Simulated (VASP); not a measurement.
**Ta4NiO11: single point with r2SCAN**

Ta4NiO11:

```xyz
16
Lattice="4.7607 0.0000 -0.0126 0.0000 5.7348 0.0000 -2.0090 0.0000 7.2100" Properties=species:S:1:pos:R:3 pbc="T T T"
Ta    1.3625    2.8674    5.4699
Ta    1.3893    2.8674    1.7276
Ta   -0.8220    0.0000    5.7642
Ta    3.5738    0.0000    1.4332
Ni    1.3759    0.0000    3.5987
O     0.2494    4.5650    4.6919
O     2.5023    4.5650    2.5056
O     2.6409    1.4636    5.8075
O     0.1109    1.4636    1.3900
O     2.5023    1.1698    2.5056
O     0.2494    1.1698    4.6919
O     0.1109    4.2712    1.3900
O     2.6409    4.2712    5.8075
O     2.3804    2.8674   -0.0063
O     2.3804    0.0000   -0.0063
O     1.3759    2.8674    3.5987
```

```yaml
Program: VASP 6.6.1
Task: single point
Functional: r2SCAN
Potentials_or_basis: VASP PAW PBE potentials, release 64 (Ta_pv, Ni, O)
Cutoff: 520 eV
k_mesh: 4 × 4 × 3
Occupations: fermi-dirac, width 0.05 eV
Spin: collinear spin, ferromagnetic start
Starting_moments: "[0.0, 0.0, 0.0, 0.0, 1.0, 0.0, 0.0, 0.0, 0.0, 0.0, 0.0, 0.0, 0.0, 0.0, 0.0, 0.0] μB"
Dipole_correction: no
Further_INCAR_settings: LREAL = Auto; ALGO = Normal; EDIFF = 1e-06; NBANDS = 78
```

```json
{
 "Pressure": "1.0 GPa",
 "Largest force": "0.267 eV/Å",
 "Band gap on the k mesh": "1.05 eV (least direct gap 1.13 eV)",
 "Net moment": "0.00 μB per cell",
 "Valence electrons inside the program's atomic spheres": "Ta 8.75, 8.94 (each value once); Ni 9.10; O 5.10, 5.11, 5.08, 5.16, 5.19 (each value once)"
}
```

Forces in eV/Å, atoms in the order of the input:
```
Ta   0.032  0.000  0.098
Ta  -0.032  0.000 -0.098
Ta  -0.266  0.000  0.011
Ta   0.266  0.000 -0.011
Ni   0.000  0.000  0.000
O    0.163  0.032 -0.209
O   -0.163  0.032  0.209
O    0.004  0.030  0.042
O   -0.004  0.030 -0.042
O   -0.163 -0.032  0.209
O    0.163 -0.032 -0.209
O   -0.004 -0.030 -0.042
O    0.004 -0.030  0.042
O    0.000  0.000  0.000
O    0.000  0.000  0.000
O    0.000  0.000  0.000
```

Stress tensor (GPa, compression positive):
```
0.82 0.00 0.14
0.00 1.19 0.00
0.14 0.00 1.09
```

Levels at points of the mesh, in eV from the valence-band top:
Spin up:
```
           k point  band 56  band 57  band 58  band 59  band 60  band 61  band 62  band 63  band 64  band 65
(0.00, 0.00, 0.00)    -1.34    -1.02    -0.41    -0.31    -0.17     1.22     1.62     2.16     2.29     2.97
(0.50, 0.00, 0.00)    -1.33    -1.24    -0.46    -0.41    -0.12     1.33     1.91     2.35     2.50     2.60
(0.00, 0.50, 0.00)    -1.38    -1.31    -0.32    -0.27    -0.04     1.31     2.43     2.49     2.51     3.23
(0.50, 0.50, 0.00)    -1.26    -1.14    -0.45    -0.36    -0.04     1.17     2.45     2.93     2.94     3.17
```
Spin down:
```csv
k point,band 58,band 59,band 60,band 61,band 62,band 63
"(0.00, 0.00, 0.00)",-0.41,-0.31,-0.17,1.22,1.62,2.16
"(0.50, 0.00, 0.00)",-0.46,-0.41,-0.12,1.33,1.91,2.35
"(0.00, 0.50, 0.00)",-0.32,-0.27,-0.04,1.31,2.43,2.49
"(0.50, 0.50, 0.00)",-0.45,-0.36,-0.04,1.17,2.45,2.93
```

Run time: 9.5 min on 4 MPI ranks on Intel(R) Xeon(R) 6975P-C (Granite Rapids) (shared host), peak memory 0.67 GiB a rank.

Caveat: the moments typed at the start vanished in this run; the PAW data sets were made with another functional, which shifts forces and pressure a little; spin-orbit coupling is left out, which moves the levels of the heavy elements. A k mesh can miss the band edges.
